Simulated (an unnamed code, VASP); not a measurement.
# One calculation of Ti3C2, two programs

```
Ti C
1.0
     3.04209    0.00000    0.00000
    -1.52104    2.63453    0.00000
     0.00000    0.00000   14.98465
Ti C
6 4
Direct
  0.33333 0.66667 0.84379
  0.66667 0.33333 0.34379
  0.66667 0.33333 0.15621
  0.33333 0.66667 0.65621
  0.00000 0.00000 0.00000
  0.00000 0.00000 0.50000
  0.66667 0.33333 0.91438
  0.33333 0.66667 0.41438
  0.66667 0.33333 0.58562
  0.33333 0.66667 0.08562
```

Alike in both runs: functional PBEsol; k mesh 12 × 12 × 4; occupations gaussian, width 0.1 eV; no spin polarisation.

The unnamed code relaxed the structure, and its values are those at the end. VASP's run is a single point on that final structure, the one shown.

|  | VASP | unnamed code |
| --- | --- | --- |
| version | VASP 6.6.1 | unnamed code |
| potentials or method | VASP PAW PBE potentials, release 64 (Ti_sv, C) | scalar-relativistic, plane waves, PAW |
| plane-wave cutoff (eV) | 520 | 420 |
| valence electrons in the cell | 88 | 88 |

|  | VASP | unnamed code | unnamed code less VASP |
| --- | --- | --- | --- |
| gap on the k mesh at the Fermi level (eV) | none | none | - |
| pressure (GPa) | 0.2 | 0.0 | -0.19 |
| rms of the force components (eV/Å) | 0.010 | 0.002 | -0.0082 |

VASP's potentials were made for PBE, not for PBEsol. A gap of «none» marks a metal or a gap that the smearing closes. The functional is the same, so the differences come from potentials, cutoffs and numerics.

Run times:

|  | unnamed code | VASP |
| --- | --- | --- |
| wall time | 67 s | not given |
| run on | 2 threads | 1 core |
| processor | Intel Xeon Platinum 8375C (Ice Lake) | AMD EPYC 9755 |
| launch command | `dft run input.yaml --threads 2 --pin off --max-ram 5120MiB --backend cpu --events-out ev --progress --plain --runs-dir out` | `mpirun -np 1 vasp_std > vasp.out` |

Each time is that of a single run on a shared host, so it is rough. The unnamed code's time covers its whole relaxation, of 6 steps. The unnamed code was a development build.
